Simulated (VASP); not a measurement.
A run of VASP 6.6.1:

Contents of INCAR:

```
ALGO     = Normal         # electronic algorithm
EDIFF    = 1E-7           # SCF threshold, eV
EDIFFG   = -0.001         # ionic threshold
ENCUT    = 500            # plane-wave cutoff, eV
GGA      = PE             # functional
GGA_COMPAT= F            
IBRION   = 2              # ionic algorithm
ISIF     = 3              # what is computed and relaxed
ISMEAR   = 0              # smearing method
LASPH    = T              # aspherical terms in the spheres
LCHARG   = F              # write CHGCAR
LREAL    = F              # projectors in reciprocal space
LWAVE    = F              # write WAVECAR
NELM     = 120            # most SCF steps
NELMIN   = 4            
NSW      = 80             # ionic steps
PREC     = Accurate       # precision mode
SIGMA    = 0.01           # smearing width, eV
```

The input KPOINTS:

```
k-points
0
Gamma
  10 10 10
```

POSCAR

```
PbS
1.0
    0.0000000000      3.0045094977      3.0045094977
    3.0045094977      0.0000000000      3.0045094977
    3.0045094977      3.0045094977      0.0000000000
Pb S
1 1
Direct
    0.0000000000      0.0000000000      0.0000000000
    0.5000000000      0.5000000000      0.5000000000
```

Potentials or basis: VASP PAW PBE potentials, release 64 (Pb_d, S).

Launch:

```sh
$ cat potpaw_PBE.64/Pb_d/POTCAR potpaw_PBE.64/S/POTCAR > POTCAR
$ mpirun -np 1 vasp_std > vasp.out
```

Hardware: 1 thread of Intel Xeon 8481C, with other jobs on the host.

Problem. How long does it take, and how much memory?

Solution. Run time: 44 s on 1 thread of Intel Xeon 8481C, on a shared host, peak memory 0.2 GiB. Counts: scf iterations 27, k points 47, ion steps 3.
